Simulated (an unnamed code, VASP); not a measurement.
## Cu: VASP beside the unnamed code

The input INCAR:

```
SYSTEM = Cu
PREC = Accurate
ENCUT = 520
EDIFF = 1E-7
ISMEAR = 0
SIGMA = 0.15
LREAL = .False.
LASPH = .True.
NELM = 60
ALGO = Fast
ISIF = 2
LWAVE = .False.
LCHARG = .False.
GGA = PS
NBANDS = 18
```

Contents of KPOINTS:

```
Automatic mesh
0
Gamma
  24 24 12
  0 0 0
```

The input POSCAR:

```
Cu
1.0
    2.5340966698      0.0000000000      0.0000000000
   -1.2670483349      2.1945920917      0.0000000000
    0.0000000000      0.0000000000      4.2770738400
Cu
2
Direct
    0.3333333333      0.6666666667      0.2500000000
    0.6666666667      0.3333333333      0.7500000000
```

Input for the unnamed code:

```yaml
crystal:
  lattice:
    - [2.5340966698, 0.0, 0.0]
    - [-1.2670483349, 2.1945920917, 0.0]
    - [0.0, 0.0, 4.27707384]
  atoms:
    - { symbol: Cu, position: [0.3333333333, 0.6666666667, 0.25] }
    - { symbol: Cu, position: [0.6666666667, 0.3333333333, 0.75] }
basis:
  ecutwfc: 420
kpoints:
  mp_grid: { grid: [24, 24, 12] }
hamiltonian:
  xc: pbesol
scf:
  occupations: { method: gaussian, width: 0.15 }
output:
  forces: true
  stress: true
  eigenvalues: true
```

Change from the starting cell: strain +0.000 along x and y, +0.040 along z, atoms carried along.

Alike in both runs: task single point; functional PBEsol; k mesh 24 × 24 × 12; occupations gaussian, width 0.15 eV; no spin polarisation.

```csv
,VASP,unnamed code
version,VASP 6.6.1,unnamed code
potentials or method,"VASP PAW PBE potentials, release 64 (Cu)","scalar-relativistic, plane waves, PAW"
plane-wave cutoff (eV),520,420
valence electrons in the cell,22,38
```

|  | VASP | unnamed code | unnamed code less VASP |
| --- | --- | --- | --- |
| gap on the k mesh at the Fermi level (eV) | none | none | - |
| pressure (GPa) | -6.4 | -7.1 | -0.70 |
| traceless stress, the component that is largest in VASP (GPa) | -3.22 | -3.19 | +0.036 |

VASP's potentials were made for PBE, not for PBEsol. A gap of «none» marks a metal or a gap that the smearing closes. VASP's potentials hold 22 valence electrons a cell and the unnamed code's 38, so a difference there can come from the potentials and not from the codes.

Time and hardware:

- unnamed code: 18 s of wall time on 1 thread of an Arm Neoverse N1, started by `dft run input.yaml --threads 1 --pin off --max-ram 2560MiB --backend cpu --events-out ev --progress --plain --runs-dir out`.

Each run was timed once on a host shared with other jobs, which can slow it. A time includes anything else that the run computed. The unnamed code was a development build.
